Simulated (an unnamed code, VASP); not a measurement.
# One calculation of Al2Cu, two programs

```xyz
3
Lattice="-2.0446 2.0446 2.8912 2.0446 -2.0446 2.8912 2.0446 2.0446 -2.8912" Properties=species:S:1:pos:R:3 pbc="T T T"
Al    0.0000    2.0446    1.4456
Al    2.0446    0.0000    1.4456
Cu    0.0000    0.0000    2.8912
```

Alike in both runs: task relaxation of cell and atoms; functional PBE; k mesh 14 × 14 × 14; occupations fermi-dirac, width 0.15 eV; no spin polarisation.

|  | VASP | unnamed code |
| --- | --- | --- |
| version | VASP 6.6.1 | unnamed code |
| potentials or method | VASP PAW PBE potentials, release 64 (Al, Cu) | scalar-relativistic, plane waves, PAW |
| plane-wave cutoff (eV) | 600 | 420 |
| valence electrons in the cell | 17 | 25 |

```tsv
	VASP	unnamed code	unnamed code less VASP
gap on the k mesh at the Fermi level, each at its own relaxed structure (eV)	none	none	-
relaxed volume (Å³/atom)	16.17	16.13	-0.038
relaxed length of the cell vector where the two differ most in proportion (Å)	4.094	4.091	-0.0032
```

A gap of «none» marks a metal or a gap that the smearing closes. VASP's potentials hold 17 valence electrons a cell and the unnamed code's 25, so a difference there can come from the potentials and not from the codes.

Time and hardware:

|  | VASP | unnamed code |
| --- | --- | --- |
| wall time | not given | 44 s |
| run on | 1 core | 1 thread |
| processor | Intel Xeon Platinum 8259CL (Skylake/Cascade Lake) | AMD EPYC 7R43 (Zen 3) |
| launch command | `mpirun -np 1 vasp_std > vasp.out` | `dft run input.yaml --threads 1 --pin off --max-ram 3072MiB --backend cpu --events-out ev --progress --plain --runs-dir out` |

Each run was timed once on a shared host, so it is rough. The unnamed code's time covers its whole relaxation, of 4 steps. The unnamed code was a development build.
